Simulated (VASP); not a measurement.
# Ag in VASP: notebook

Ag is run at these levels: PBE; tasks: single point.

Program: VASP 6.6.1. These are calculated values, not measurements. Logs are shortened: lines on timing, memory, paths and dates and some standing lists are left out, and cuts for length are marked.

## Step 1: The cell of the first run

It takes space group Fm-3m (No. 225, cubic). Conventional cell: a = 3.964 Å, b = 3.964 Å, c = 3.964 Å, α = 90.00°, β = 90.00°, γ = 90.00°. Within 3.7 Å of Ag (site symmetry m-3m) lie 12 Ag at 2.80 Å.

## Step 2: Single point, PBE (strain -0.030 along x and y, -0.030 along z)

The input, INCAR:

```
SYSTEM = Ag
PREC = Accurate
ENCUT = 520
EDIFF = 1E-7
ISMEAR = 0
SIGMA = 0.15
LREAL = .False.
LASPH = .True.
NELM = 80
ALGO = Normal
ISIF = 2
LWAVE = .False.
LCHARG = .False.
GGA = PE
NBANDS = 12
```

The input, KPOINTS:

```
Automatic mesh
0
Gamma
  20 20 20
  0 0 0
```

The input, POSCAR:

```
Ag
1.0
    0.0000000000      1.9818070000      1.9818070000
    1.9818070000      0.0000000000      1.9818070000
    1.9818070000      1.9818070000      0.0000000000
Ag
1
Direct
    0.0000000000      0.0000000000      0.0000000000
```

Potentials or basis: VASP PAW PBE potentials, release 64 (Ag).

On the command line:

```sh
$ cat potpaw_PBE.64/Ag/POTCAR > POTCAR
$ mpirun -np 1 vasp_std > vasp.out
```

OUTCAR:

```text
SYSTEM = Ag
   PREC = Accurate
   ENCUT = 520
   EDIFF = 1E-7
   ISMEAR = 0
   LREAL = .False.
   LASPH = .True.
   NELM = 80
   ISIF = 2
   GGA = PE

 ion  position               nearest neighbor table
   1  0.000  0.000  0.000-

  LATTYP: Found a face centered cubic cell.
 ALAT       =     3.9636140000

  Lattice vectors:

 A1 = (   0.0000000000,   1.9818070000,   1.9818070000)
 A2 = (   1.9818070000,   0.0000000000,   1.9818070000)
 A3 = (   1.9818070000,   1.9818070000,   0.0000000000)

Analysis of symmetry for initial positions (statically):
=====================================================================
 Subroutine PRICEL returns:
 Original cell was already a primitive cell.

 Routine SETGRP: Setting up the symmetry group for a
 face centered cubic supercell.

 Subroutine GETGRP returns: Found 48 space group operations
 (whereof 48 operations were pure point group operations)
 out of a pool of 48 trial point group operations.

The static configuration has the point symmetry O_h .

Analysis of symmetry for dynamics (positions and initial velocities):
=====================================================================
 Subroutine PRICEL returns:
 Original cell was already a primitive cell.

 Routine SETGRP: Setting up the symmetry group for a
 face centered cubic supercell.

 Subroutine GETGRP returns: Found 48 space group operations
 (whereof 48 operations were pure point group operations)
 out of a pool of 48 trial point group operations.

The dynamic configuration has the point symmetry O_h .

 Subroutine INISYM returns: Found 48 space group operations
 (whereof 48 operations are pure point group operations),
 and found     1 'primitive' translations

----------------------------------------------------------------------------------------

                                     Primitive cell

  volume of cell :      15.5673

  direct lattice vectors                    reciprocal lattice vectors
     0.000000000  1.981807000  1.981807000    -0.252295001  0.252295001  0.252295001
     1.981807000  0.000000000  1.981807000     0.252295001 -0.252295001  0.252295001
     1.981807000  1.981807000  0.000000000     0.252295001  0.252295001 -0.252295001

  length of vectors
     2.802698337  2.802698337  2.802698337     0.436987761  0.436987761  0.436987761

  position of ions in fractional coordinates (direct lattice)
     0.000000000  0.000000000  0.000000000

  ion indices of the primitive-cell ions
   primitive index   ion index
                 1           1

----------------------------------------------------------------------------------------

 KPOINTS: Automatic mesh

Automatic generation of k-mesh.
 Grid dimensions read from file:
 generate k-points for:   20   20   20

 Generating k-lattice:

  Cartesian coordinates                     Fractional coordinates (reciprocal lattice)
    -0.012614750  0.012614750  0.012614750     0.050000000  0.000000000  0.000000000
     0.012614750 -0.012614750  0.012614750     0.000000000  0.050000000  0.000000000
     0.012614750  0.012614750 -0.012614750     0.000000000  0.000000000  0.050000000

  Length of vectors
     0.021849388  0.021849388  0.021849388

  Shift w.r.t. Gamma in fractional coordinates (k-lattice)
     0.000000000  0.000000000  0.000000000

 Subroutine IBZKPT returns following result:
 ===========================================

 Found    256 irreducible k-points:

 Following reciprocal coordinates:
            Coordinates               Weight
  0.000000  0.000000  0.000000      1.000000
  0.050000  0.000000  0.000000      8.000000
  0.100000  0.000000  0.000000      8.000000
  0.150000  0.000000  0.000000      8.000000
  0.200000  0.000000  0.000000      8.000000
  0.250000  0.000000  0.000000      8.000000
[... 16 lines left out ...]
 -0.400000  0.050000  0.000000     24.000000
 -0.350000  0.050000  0.000000     24.000000
 [... further k-points ...]
   k-points           NKPTS =    256   k-points in BZ     NKDIM =    256   number of bands    NBANDS=     12
   number of dos      NEDOS =    301   number of ions     NIONS =      1
   total plane-waves  NPLWV =  13824
   dimension x,y,z NGX =    24 NGY =   24 NGZ =   24
   dimension x,y,z NGXF=    48 NGYF=   48 NGZF=   48
   ions per type =               1
   NGX,Y,Z   is equivalent  to a cutoff of  14.24, 14.24, 14.24 a.u.
   NGXF,Y,Z  is equivalent  to a cutoff of  28.47, 28.47, 28.47 a.u.
 SYSTEM =  Ag
   PREC   = accura    normal or accurate (medium, high low for compatibility)
   ISTART =      0    job   : 0-new  1-cont  2-samecut
   ICHARG =      2    charge: 1-file 2-atom 10-const
   ISPIN  =      1    spin polarized calculation?
   LNONCOLLINEAR =      F non collinear calculations
   LSORBIT =      F    spin-orbit coupling
   LASPH  =      T    aspherical Exc in radial PAW
   ENCUT  =  520.0 eV  38.22 Ry    6.18 a.u.   5.21  5.21  5.21*2*pi/ulx,y,z
   NELM   =     80;   NELMIN=  2; NELMDL= -5     # of ELM steps
   EDIFF  = 0.1E-06   stopping-criterion for ELM
   LREAL  =      F    real-space projection
   EDIFFG = 0.1E-05   stopping-criterion for IOM
   NSW    =      0    number of steps for IOM
   IBRION =     -1    ionic relax: 0-MD 1-quasi-New 2-CG
   NFREE  =      0    steps in history (QN), initial steepest desc. (CG)
   ISIF   =      2    stress and relaxation
   ISYM   =      2    0-nonsym 1-usesym 2-fastsym
   POTIM  = 0.5000    time-step for ionic-motion
   TEBEG  =    0.0;   TEEND  =   0.0 temperature during run
   PSTRESS=    0.0 pullay stress
   NELECT =      11.0000    total number of electrons
   NUPDOWN=      -1.0000    fix difference up-down
   EMIN   =  10.00;   EMAX   =-10.00  energy-range for DOS
   EFERMI =   0.00;   METHOD = LEGACY
   ISMEAR =     0;   SIGMA  =   0.15  broadening in eV -4-tet -1-fermi 0-gaus
   EFERMI_NEDOS =   21; number of points for ismear=-14 and -15
   IALGO  =     38    algorithm
   IMIX   =      4    mixing-type and parameters
     AMIX     =   0.40;   BMIX     =  1.00
     AMIX_MAG =   1.60;   BMIX_MAG =  1.00
  volume/ion in A,a.u.               =      15.57       105.05
  Fermi-wavevector in a.u.,A,eV,Ry     =   1.458146  2.755497 28.928571  2.126190
  Thomas-Fermi vector in A             =   2.574865
   LORBIT       =      0    0 simple, 1 ext, 2 COOP (PROOUT), +10 PAW based schemes
   GGA     = PE    functional components
   LHFCALC =     F    Hartree Fock is set to
   AEXX    =    0.0000 exact exchange contribution
   IVDW    =     0    specifies the selected vdW correction
   LEPSILON=     F    determine dielectric tensor
   LRPA    =     F    only Hartree local field effects (RPA)
 non-spin polarized calculation
 Gauss-broadening in eV      SIGMA  =   0.15
  energy-cutoff  :      520.00
  volume of cell :       15.57
 maximum number of plane-waves:       444
 NGX is ok and might be reduce to    24

 number of electron      11.0000000 magnetization

 Free energy of the ion-electron system (eV)
  ---------------------------------------------------
  ext. energy  EPLUGINS =         0.00000000
  ---------------------------------------------------
  free energy    TOTEN  =        -2.61047790 eV

  energy without entropy =       -2.60805127  energy(sigma->0) =       -2.60926458

 E-fermi :   9.7867     XC(G=0): -12.7622

 val. band max:        9.7812783738   @ k =   0.5000   0.1000   0.0000
 cond. band min:       9.7911285230   @ k =   0.5000   0.3500   0.1500
 fundamental gap:      0.0098501492
 Fermi energy:         9.7867113401

 k-point     1 :       0.0000    0.0000    0.0000
  band No.  band energies     occupation
      1       1.2995      2.00000
      2       4.6017      2.00000
      3       4.6017      2.00000
      4       4.6017      2.00000
      5       5.8161      2.00000
      6       5.8161      2.00000
      7      25.9534      0.00000
      8      30.0742      0.00000
      9      30.0742      0.00000
     10      30.0742      0.00000
     11      35.1248      0.00000
     12      36.9342      0.00000

 k-point     2 :       0.0500    0.0000    0.0000
  band No.  band energies     occupation
      1       1.3841      2.00000
      2       4.5792      2.00000
      3       4.6272      2.00000
      4       4.6272      2.00000
      5       5.8056      2.00000
      6       5.8056      2.00000
      7      26.0001      0.00000
      8      29.3757      0.00000
      9      30.1333      0.00000
     10      30.1333      0.00000
     11      35.4599      0.00000
     12      36.7920      0.00000

 k-point     3 :       0.1000    0.0000    0.0000
  band No.  band energies     occupation
      1       1.6303      2.00000
      2       4.5231      2.00000
      3       4.6955      2.00000
      4       4.6955      2.00000
      5       5.7821      2.00000
      6       5.7821      2.00000
      7      26.0193      0.00000
      8      27.9854      0.00000
      9      30.2950      0.00000
     10      30.2950      0.00000
     11      34.8630      0.00000
     12      36.3392      0.00000

 k-point     4 :       0.1500    0.0000    0.0000
  band No.  band energies     occupation
      1       2.0087      2.00000
      2       4.4725      2.00000
      3       4.7803      2.00000
      4       4.7803      2.00000
      5       5.7728      2.00000
      6       5.7728      2.00000
      7      25.2825      0.00000
      8      27.0904      0.00000
      9      30.5076      0.00000
     10      30.5076      0.00000
     11      33.9748      0.00000
     12      35.5955      0.00000

 k-point     5 :       0.2000    0.0000    0.0000
  band No.  band energies     occupation
      1       2.4422      2.00000
      2       4.5167      2.00000
      3       4.8372      2.00000
      4       4.8372      2.00000
      5       5.8208      2.00000
      6       5.8208      2.00000
      7      23.5649      0.00000
      8      26.9237      0.00000
      9      30.6689      0.00000
     10      30.6689      0.00000
     11      33.5006      0.00000
     12      34.7437      0.00000
[... 228 lines left out ...]
      1       2.8078      2.00000
      2       4.5373      2.00000
      3       4.6160      2.00000
      4       6.5210      2.00000
      5       6.7506      2.00000
      6       9.3224      1.99999
      7      13.9939      0.00000
      8      25.1942      0.00000
      9      28.1677      0.00000
     10      28.2692      0.00000
     11      34.2158      0.00000
     12      34.2838      0.00000

 k-point    22 :      -0.4500    0.0500    0.0000
  band No.  band energies     occupation
      1       2.8146      2.00000
      2       4.5486      2.00000
      3       4.6156      2.00000
      4       6.5410      2.00000
      5       6.6890      2.00000
      6       9.1526      2.00000
      7      14.2173      0.00000
      8      25.2077      0.00000
      9      27.9709      0.00000
     10      28.5965      0.00000
     11      34.1249      0.00000
     12      34.2843      0.00000

 k-point    23 :      -0.4000    0.0500    0.0000
  band No.  band energies     occupation
      1       2.8558      2.00000
      2       4.5921      2.00000
      3       4.6477      2.00000
      4       6.4221      2.00000
      5       6.5414      2.00000
      6       8.2607      2.00000
      7      15.4682      0.00000
      8      25.3661      0.00000
      9      28.0328      0.00000
     10      29.1939      0.00000
     11      33.9627      0.00000
     12      34.1599      0.00000

 k-point    24 :      -0.3500    0.0500    0.0000
  band No.  band energies     occupation
      1       2.9168      2.00000
      2       4.6596      2.00000
      3       4.7076      2.00000
      4       6.1133      2.00000
      5       6.3304      2.00000
      6       7.2999      2.00000
      7      17.1621      0.00000
      8      25.6486      0.00000
      9      28.3181      0.00000
     10      30.0382      0.00000
     11      33.7213      0.00000
     12      33.8543      0.00000

 [... further k-points ...]

------------------------ aborting loop because EDIFF is reached ----------------------------------------

  FORCE on cell =-STRESS in cart. coord.  units (eV):
  Direction    XX          YY          ZZ          XY          YZ          ZX
  --------------------------------------------------------------------------------------
  -------------------------------------------------------------------------------------
  Total        1.7636724      1.7636724      1.7636724     -0.0000000     -0.0000000      0.0000000
  in kB      181.5158014    181.5158014    181.5158014     -0.0000000     -0.0000000      0.0000000
  external PRESSURE =     181.5158014 kB  Pullay stress =       0.0000000 kB

 VOLUME and BASIS-vectors are now :
 -----------------------------------------------------------------------------
  energy-cutoff  :      520.00
  volume of cell :       15.57
      direct lattice vectors                 reciprocal lattice vectors
     0.000000000  1.981807000  1.981807000    -0.252295001  0.252295001  0.252295001
     1.981807000  0.000000000  1.981807000     0.252295001 -0.252295001  0.252295001
     1.981807000  1.981807000  0.000000000     0.252295001  0.252295001 -0.252295001

 POSITION                                       TOTAL-FORCE (eV/Angst)
 -----------------------------------------------------------------------------------
      0.00000      0.00000      0.00000         0.000000      0.000000      0.000000
 -----------------------------------------------------------------------------------
    total drift:                               -0.000000     -0.000000     -0.000000

  FREE ENERGIE OF THE ION-ELECTRON SYSTEM (eV)
  ---------------------------------------------------
  free  energy   TOTEN  =        -2.6104779017 eV

  energy  without entropy=       -2.6080512680  energy(sigma->0) =       -2.60926458
```

Run time: 19 s. Hardware: 1 thread of Intel Xeon Platinum 8488C (Sapphire Rapids), shared host; peak memory 0.17 GiB.

Results:

* Free energy: -2.6105 eV
* Pressure: 18.2 GPa
* Band gap on the k mesh: zero (an odd number of electrons rules out a gap without spin polarisation)

Levels at points of the mesh, in eV from the Fermi level:
```tsv
k point	band 4	band 5	band 6	band 7	band 8	band 9
(0.00, 0.00, 0.00)	-5.19	-3.97	-3.97	16.17	20.29	20.29
(0.50, 0.00, 0.00)	-3.04	-3.04	-0.68	4.12	15.41	18.80
(0.50, 0.50, 0.00)	-2.79	-2.79	1.50	7.47	11.11	11.11
```

Caveat: the cell differs from its parent crystal (strain -0.030 along x and y, -0.030 along z); the cell stands under pressure.

## Step 3: Single point, PBE (strain -0.015 along x and y, -0.015 along z)

The input, INCAR:

```
SYSTEM = Ag
PREC     = Accurate       ! precision mode
ENCUT    = 520            ! plane-wave cutoff, eV
EDIFF    = 1E-6           ! SCF threshold, eV
ISMEAR   = 0              ! smearing method
SIGMA    = 0.15           ! smearing width, eV
LREAL    = .False.        ! projectors in reciprocal space
LASPH    = .True.         ! aspherical terms in the spheres
NELM     = 100            ! most SCF steps
ALGO     = Normal         ! electronic algorithm
ISIF     = 2              ! what is computed and relaxed
LWAVE    = .False.        ! write WAVECAR
LCHARG   = .False.        ! write CHGCAR
GGA      = PE             ! functional
NBANDS   = 12             ! bands
```

KPOINTS is that of step 2.

The input, POSCAR:

```
Ag
1.0
    0.0000000000      2.0124535000      2.0124535000
    2.0124535000      0.0000000000      2.0124535000
    2.0124535000      2.0124535000      0.0000000000
Ag
1
Direct
    0.0000000000      0.0000000000      0.0000000000
```

Potentials or basis: VASP PAW PBE potentials, release 64 (Ag).

On the command line:

```sh
$ cat potpaw_PBE.64/Ag/POTCAR > POTCAR
$ mpirun -np 1 vasp_std > vasp.out
```

It took 25 s on 1 thread of Intel Xeon Platinum 8488C (Sapphire Rapids), shared host; peak memory 0.17 GiB.

Results (log left out):

```yaml
Free_energy: -2.6757 eV
Pressure: 10.5 GPa
Band_gap_on_the_k_mesh: zero (an odd number of electrons rules out a gap without spin polarisation)
```

Levels at points of the mesh, in eV from the Fermi level:
```csv
k point,band 3,band 4,band 5,band 6,band 7,band 8,band 9,band 10
"(0.00, 0.00, 0.00)",-4.99,-4.99,-3.87,-3.87,16.10,19.94,19.94,19.94
"(0.50, 0.00, 0.00)",-5.02,-3.01,-3.01,-0.54,3.85,15.34,18.33,18.33
"(0.50, 0.50, 0.00)",-3.04,-2.79,-2.79,1.55,7.09,10.88,10.88,17.72
```

Caveat: the cell differs from its parent crystal (strain -0.015 along x and y, -0.015 along z); the cell stands under pressure.

[end of part 1 of 2]

The gap in the log of VASP goes by the Fermi energy; the results here count the filled bands.